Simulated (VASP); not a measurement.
The system is Cr.

```
CELL_PARAMETERS angstrom
-1.46870 1.46870 1.46870
1.46870 -1.46870 1.46870
1.46870 1.46870 -1.46870
ATOMIC_POSITIONS crystal
Cr 0.00000 0.00000 0.00000
```

| Item | Value |
| --- | --- |
| Program | VASP 6.6.1 |
| Task | relaxation of cell and atoms |
| Functional | r2SCAN |
| Potentials or basis | VASP PAW PBE potentials, release 64 (Cr_pv) |
| Cutoff | 600 eV |
| k mesh | 10 × 10 × 10 |
| Occupations | gaussian, width 0.1 eV |
| Spin | no spin polarisation |

At the start: pressure -24.1 GPa; volume 12.67 Å³/atom.

**Question.** Where does the relaxation end?

**Answer.** Over 4 steps the energy falls by 107.7 meV/atom and the volume is 11.38 Å³/atom (-10.2 %); space group Im-3m (No. 229, to 0.05 Å).

Step by step:
| step | energy change (eV) | largest force (eV/Å) | pressure (GPa) | volume (Å³) |
| --- | --- | --- | --- | --- |
| 1 | 0.0000 | 0.0000 | -24.08 | 12.67 |
| 2 | 0.2587 | 0.0000 | 72.75 | 9.49 |
| 3 | -0.1074 | 0.0000 | -1.58 | 11.44 |
| 4 | -0.1077 | 0.0000 | -0.31 | 11.38 |

Final structure:
```cif
data_structure
_symmetry_space_group_name_H-M 'P 1'
_symmetry_Int_Tables_number 1
_cell_length_a 2.4546
_cell_length_b 2.4546
_cell_length_c 2.4546
_cell_angle_alpha 109.471
_cell_angle_beta 109.471
_cell_angle_gamma 109.471
_cell_volume 11.38
loop_
_atom_site_label
_atom_site_type_symbol
_atom_site_fract_x
_atom_site_fract_y
_atom_site_fract_z
_atom_site_occupancy
Cr1 Cr 0.00000 0.00000 0.00000 1
```

Caveat: the PAW data sets were made with another functional, which shifts forces and pressure a little; the run has no spin polarisation.

Run time: the r2SCAN cell relaxation behind this took 1.8 min of wall time on one MPI rank of Intel Xeon 6975P-C. Launch command: `mpirun -np 1 vasp_std > vasp.out`. The host was shared with other jobs, which can slow a run.
